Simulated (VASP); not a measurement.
# CaO (Fm-3m) in VASP: single point with r2SCAN

Aim: the single point of CaO with r2SCAN.

Everything below comes from runs of VASP 6.6.1. Logs are shortened: lines on timing, memory, paths and dates and some standing lists are left out, and cuts for length are marked.

## (1) The cell of the first run

The structure is cubic, space group Fm-3m (No. 225). The conventional cell has a = 4.974 Å, b = 4.974 Å, c = 4.974 Å, α = 90.00°, β = 90.00°, γ = 90.00°. Ca (site symmetry m-3m) has 6 O at 2.49 Å within 3.3 Å. O (site symmetry m-3m) has 6 Ca at 2.49 Å within 3.3 Å.

## (2) Single point, r2SCAN

POSCAR reads:

```
CaO
1.0
    0.0000000000      2.4870881400      2.4870881400
    2.4870881400      0.0000000000      2.4870881400
    2.4870881400      2.4870881400      0.0000000000
Ca O
1 1
Direct
    0.0000000000      0.0000000000      0.0000000000
    0.5000000000      0.5000000000      0.5000000000
```

INCAR.step1 reads:

```
SYSTEM = CaO
PREC     = Accurate       ! precision mode
ENCUT    = 660            ! plane-wave cutoff, eV
ISMEAR   = -1             ! smearing method
SIGMA    = 0.1            ! smearing width, eV
LREAL    = .FALSE.        ! projectors in reciprocal space
LASPH    = .TRUE.         ! aspherical terms in the spheres
NELM     = 120            ! most SCF steps
NBANDS   = 15             ! bands
GGA      = PE             ! functional
ALGO     = Normal         ! electronic algorithm
EDIFF    = 1E-5           ! SCF threshold, eV
LWAVE    = .TRUE.         ! write WAVECAR
LCHARG   = .FALSE.        ! write CHGCAR
GGA_COMPAT= .FALSE.
```

INCAR.step2 reads:

```
SYSTEM = CaO
PREC     = Accurate       ! precision mode
ENCUT    = 660            ! plane-wave cutoff, eV
EDIFF    = 1E-6           ! SCF threshold, eV
ISMEAR   = -1             ! smearing method
SIGMA    = 0.1            ! smearing width, eV
LREAL    = .FALSE.        ! projectors in reciprocal space
LASPH    = .TRUE.         ! aspherical terms in the spheres
NELM     = 120            ! most SCF steps
ALGO     = Normal         ! electronic algorithm
ISIF     = 2              ! what is computed and relaxed
LWAVE    = .FALSE.        ! write WAVECAR
LCHARG   = .FALSE.        ! write CHGCAR
METAGGA  = R2SCAN         ! meta-GGA
LMIXTAU  = .TRUE.       
NBANDS   = 15             ! bands
ISTART   = 1            
GGA_COMPAT= .FALSE.
```

KPOINTS reads:

```
regular mesh
0
G
  9 9 9
  0 0 0
```

Potentials or basis: VASP PAW PBE potentials, release 64 (Ca_sv, O).

The run is started by

```sh
> cat potpaw_PBE.64/Ca_sv/POTCAR potpaw_PBE.64/O/POTCAR > POTCAR
> cp INCAR.step1 INCAR
> mpirun -np 1 vasp_std > vasp.out
> cp INCAR.step2 INCAR
> mpirun -np 1 vasp_std > vasp.out
```

OUTCAR:

```text
SYSTEM = CaO
   PREC = Accurate
   ENCUT = 660
   EDIFF = 1E-6
   ISMEAR = -1
   LREAL = .FALSE.
   LASPH = .TRUE.
   NELM = 120
   ISIF = 2
   METAGGA = R2SCAN
   ISTART = 1

 ion  position               nearest neighbor table
   1  0.000  0.000  0.000-   2 2.49   2 2.49   2 2.49   2 2.49   2 2.49   2 2.49
   2  0.500  0.500  0.500-   1 2.49   1 2.49   1 2.49   1 2.49   1 2.49   1 2.49

  LATTYP: Found a face centered cubic cell.
 ALAT       =     4.9741762800

  Lattice vectors:

 A1 = (   0.0000000000,   2.4870881400,   2.4870881400)
 A2 = (   2.4870881400,   0.0000000000,   2.4870881400)
 A3 = (   2.4870881400,   2.4870881400,   0.0000000000)

Analysis of symmetry for initial positions (statically):
=====================================================================
 Subroutine PRICEL returns:
 Original cell was already a primitive cell.

 Routine SETGRP: Setting up the symmetry group for a
 face centered cubic supercell.

 Subroutine GETGRP returns: Found 48 space group operations
 (whereof 48 operations were pure point group operations)
 out of a pool of 48 trial point group operations.

The static configuration has the point symmetry O_h .

Analysis of symmetry for dynamics (positions and initial velocities):
=====================================================================
 Subroutine PRICEL returns:
 Original cell was already a primitive cell.

 Routine SETGRP: Setting up the symmetry group for a
 face centered cubic supercell.

 Subroutine GETGRP returns: Found 48 space group operations
 (whereof 48 operations were pure point group operations)
 out of a pool of 48 trial point group operations.

The dynamic configuration has the point symmetry O_h .

 Subroutine INISYM returns: Found 48 space group operations
 (whereof 48 operations are pure point group operations),
 and found     1 'primitive' translations

----------------------------------------------------------------------------------------

                                     Primitive cell

  volume of cell :      30.7683

  direct lattice vectors                    reciprocal lattice vectors
     0.000000000  2.487088140  2.487088140    -0.201038311  0.201038311  0.201038311
     2.487088140  0.000000000  2.487088140     0.201038311 -0.201038311  0.201038311
     2.487088140  2.487088140  0.000000000     0.201038311  0.201038311 -0.201038311

  length of vectors
     3.517273778  3.517273778  3.517273778     0.348208570  0.348208570  0.348208570

[... 89 lines left out ...]
   TEBEG  =    0.0;   TEEND  =   0.0 temperature during run
   PSTRESS=    0.0 pullay stress
   NELECT =      16.0000    total number of electrons
   NUPDOWN=      -1.0000    fix difference up-down
   EMIN   =  10.00;   EMAX   =-10.00  energy-range for DOS
   EFERMI =   0.00;   METHOD = LEGACY
   ISMEAR =    -1;   SIGMA  =   0.10  broadening in eV -4-tet -1-fermi 0-gaus
   EFERMI_NEDOS =   21; number of points for ismear=-14 and -15
   IALGO  =     38    algorithm
   IMIX   =      4    mixing-type and parameters
     AMIX     =   0.40;   BMIX     =  1.00
     AMIX_MAG =   1.60;   BMIX_MAG =  1.00
  volume/ion in A,a.u.               =      15.38       103.82
  Fermi-wavevector in a.u.,A,eV,Ry     =   1.316478  2.487783 23.580457  1.733115
  Thomas-Fermi vector in A             =   2.446587
   LORBIT       =      0    0 simple, 1 ext, 2 COOP (PROOUT), +10 PAW based schemes
   METAGGA = R2SCAN    functional components
   LHFCALC =     F    Hartree Fock is set to
   AEXX    =    0.0000 exact exchange contribution
   IVDW    =     0    specifies the selected vdW correction
   LEPSILON=     F    determine dielectric tensor
   LRPA    =     F    only Hartree local field effects (RPA)
 non-spin polarized calculation
  energy-cutoff  :      660.00
  volume of cell :       30.77
 maximum number of plane-waves:      1243
 NGX is ok and might be reduce to    30

 number of electron      16.0000002 magnetization

 Free energy of the ion-electron system (eV)
  ---------------------------------------------------
  ext. energy  EPLUGINS =         0.00000000
  ---------------------------------------------------
  free energy    TOTEN  =       -19.36611251 eV

  energy without entropy =      -19.36611251  energy(sigma->0) =      -19.36611251

 E-fermi :   3.5317     XC(G=0): -10.5415

 val. band max:        1.4706168554   @ k =   0.0000   0.0000   0.0000
 cond. band min:       5.7148122870   @ k =   0.4444   0.4444   0.0000
 fundamental gap:      4.2441954316
 Fermi energy:         3.5316521350

 k-point     1 :       0.0000    0.0000    0.0000
  band No.  band energies     occupation
      1     -38.0417      2.00000
      2     -17.9915      2.00000
      3     -17.9915      2.00000
      4     -17.9915      2.00000
      5     -14.8105      2.00000
      6       1.4706      2.00000
      7       1.4706      2.00000
      8       1.4706      2.00000
      9       6.0807      0.00000
     10       8.0501      0.00000
     11       8.0501      0.00000
     12       8.0501      0.00000
     13       9.4744      0.00000
     14       9.4744      0.00000
[... 401 lines left out ...]
      2     -18.4086      2.00000
      3     -18.1453      2.00000
      4     -18.1453      2.00000
      5     -14.5694      2.00000
      6       0.1033      2.00000
      7       1.0850      2.00000
      8       1.0850      2.00000
      9       5.7148      0.00000
     10       9.4149      0.00000
     11      10.4723      0.00000
     12      10.9406      0.00000
     13      10.9406      0.00000
     14      12.4427      0.00000
     15      15.0529      0.00000

 [... further k-points ...]

------------------------ aborting loop because EDIFF is reached ----------------------------------------

  FORCE on cell =-STRESS in cart. coord.  units (eV):
  Direction    XX          YY          ZZ          XY          YZ          ZX
  --------------------------------------------------------------------------------------
  -------------------------------------------------------------------------------------
  Total       -1.8486894     -1.8486894     -1.8486894     -0.0000000     -0.0000000      0.0000000
  in kB      -96.2655751    -96.2655751    -96.2655751     -0.0000000     -0.0000000      0.0000000
  external PRESSURE =     -96.2655751 kB  Pullay stress =       0.0000000 kB

 VOLUME and BASIS-vectors are now :
 -----------------------------------------------------------------------------
  energy-cutoff  :      660.00
  volume of cell :       30.77
      direct lattice vectors                 reciprocal lattice vectors
     0.000000000  2.487088140  2.487088140    -0.201038311  0.201038311  0.201038311
     2.487088140  0.000000000  2.487088140     0.201038311 -0.201038311  0.201038311
     2.487088140  2.487088140  0.000000000     0.201038311  0.201038311 -0.201038311

 POSITION                                       TOTAL-FORCE (eV/Angst)
 -----------------------------------------------------------------------------------
      0.00000      0.00000      0.00000         0.000000      0.000000      0.000000
      2.48709      2.48709      2.48709        -0.000000     -0.000000     -0.000000
 -----------------------------------------------------------------------------------
    total drift:                                0.000000      0.000000      0.000000

  FREE ENERGIE OF THE ION-ELECTRON SYSTEM (eV)
  ---------------------------------------------------
  free  energy   TOTEN  =       -19.3661125137 eV

  energy  without entropy=      -19.3661125136  energy(sigma->0) =      -19.36611251
```

Run time: 66 s. Hardware: 1 thread of Intel Xeon Platinum 8375C at 2.90GHz (Ice Lake), shared host; peak memory 0.19 GiB.

What came out:

- Free energy: -19.3661 eV
- Pressure: -9.6 GPa
- Band gap on the k mesh: 4.24 eV (least direct gap 4.61 eV)

Levels at points of the mesh, in eV from the valence-band top:
```
           k point  band 6  band 7  band 8  band 9  band 10  band 11
(0.00, 0.00, 0.00)    0.00    0.00    0.00    4.61     6.58     6.58
```

Caveat: the cell stands under tension; the PAW data sets were made with another functional, which shifts forces and pressure a little; an odd mesh through Γ misses points on the zone boundary, where band edges can lie. r2SCAN opens gaps a little over a GGA but as a rule still falls short of measured ones.
